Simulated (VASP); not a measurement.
Eu2H4, in a box:

```
Eu H
1.0
    11.81000    0.00000    0.00000
     0.00000   10.40000    0.00000
     0.00000    0.00000   16.08000
Eu H
2 4
Direct
  0.50011 0.56740 0.60866
  0.50011 0.43269 0.39151
  0.61918 0.50005 0.50009
  0.38103 0.50005 0.50009
  0.50011 0.44788 0.72032
  0.50011 0.55221 0.27985
```

Base run:

- Program: VASP 6.6.1
- Functional: PBE
- Potentials or basis: VASP PAW PBE potentials, release 64 (Eu, H)
- Cutoff: 520 eV
- k mesh: 1 × 1 × 1
- Occupations: gaussian, width 0.01 eV
- Spin: collinear spin, ferromagnetic start
- Starting moments: [7.0, 7.0, 0.0, 0.0, 0.0, 0.0] μB

Its results: gap between the frontier levels 0.74 eV; net moment 14.00 μB per cell; site moments Eu +6.70; H -0.01, -0.02 (each value once) μB; largest force 0.370 eV/Å.

The run is repeated on the same cell with these changes: further incar settings from ALGO = Normal; EDIFF = 1e-07; NBANDS = 32 to ALGO = Normal; EDIFF = 1e-06; NBANDS = 32; hubbard terms from none to Eu f U = 5.0 eV. What comes out?

Gap between the frontier levels 2.24 eV; net moment 14.00 μB per cell; site moments Eu +6.75; H -0.01 μB; largest force 0.239 eV/Å.

Caveats: spin-orbit coupling is left out, which moves the levels of the heavy elements; semilocal functionals describe open f shells poorly, which spoils levels, moments and volumes (at least some runs).

Wall-clock times with 6 atoms in the input: PBE+U single point, 21 min; PBE single point, 27 min. They ran on one MPI rank of Intel Xeon Platinum 8375C (Ice Lake). Launch command: `mpirun -np 1 vasp_gam > vasp.out`. The times give a sense of scale, and aren't a controlled comparison. The hosts were shared, so the times are rough.
